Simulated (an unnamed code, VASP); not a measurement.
WSe2 in VASP and in the unnamed code

```
W Se
1.0
     3.24861    0.00000    0.00000
    -1.62430    2.81338    0.00000
     0.00000    0.00000   23.62832
W Se
2 4
Direct
  0.65624 0.33333 0.13547
  0.33332 0.66667 0.86453
  0.34565 0.66667 0.20589
  0.66667 0.33333 0.93511
  0.34531 0.66667 0.06489
  0.66668 0.33333 0.79411
```

Change from the starting cell: mode 4 frozen in at +0.000 Å and mode 11 at -0.040 Å (largest displacements).

Alike in both runs: task single point; functional LDA; k mesh 9 × 9 × 2; occupations gaussian, width 0.05 eV; no spin polarisation.

```csv
,VASP,unnamed code
version,VASP 6.6.1,unnamed code
potentials or method,"VASP PAW LDA potentials, release 64 (W_sv, Se)","scalar-relativistic, plane waves, PAW"
plane-wave cutoff (eV),520,420
valence electrons in the cell,52,92
```

VASP gave:

* gap on the k mesh at the Fermi level (eV): 1.34
* least direct gap on the mesh (eV): 1.68
* rms of the force components (eV/Å): 0.419

Problem. What did the unnamed code give for the same quantities?

Solution. gap on the k mesh at the Fermi level (eV): 1.35; least direct gap on the mesh (eV): 1.68; rms of the force components (eV/Å): 0.411.

The unnamed code warns that its potentials were made for another functional, while VASP's fit it. LDA's correlation is that of Perdew and Zunger in VASP and of Perdew and Wang (1992) in the unnamed code. Atom by atom the forces differ by 0.049 eV/Å (rms over components). VASP's potentials hold 52 valence electrons a cell and the unnamed code's 92, so a difference there can come from the potentials and not from the codes.

Spin-orbit coupling is off throughout.

How long it took:

|  | VASP | unnamed code |
| --- | --- | --- |
| wall time | not given | 90 s |
| run on | 1 core | 2 threads |
| processor | Intel Xeon 8259CL | Arm Neoverse N1 |
| launch command | `mpirun -np 1 vasp_std > vasp.out` | `dft run input.yaml --threads 2 --pin off --max-ram 4096MiB --backend cpu --events-out ev --progress --plain --runs-dir out` |

Each run was timed once on a host shared with other jobs, which can slow it. A run may also have computed things that aren't shown. The unnamed code was a development build. These times show the scale of the cost.
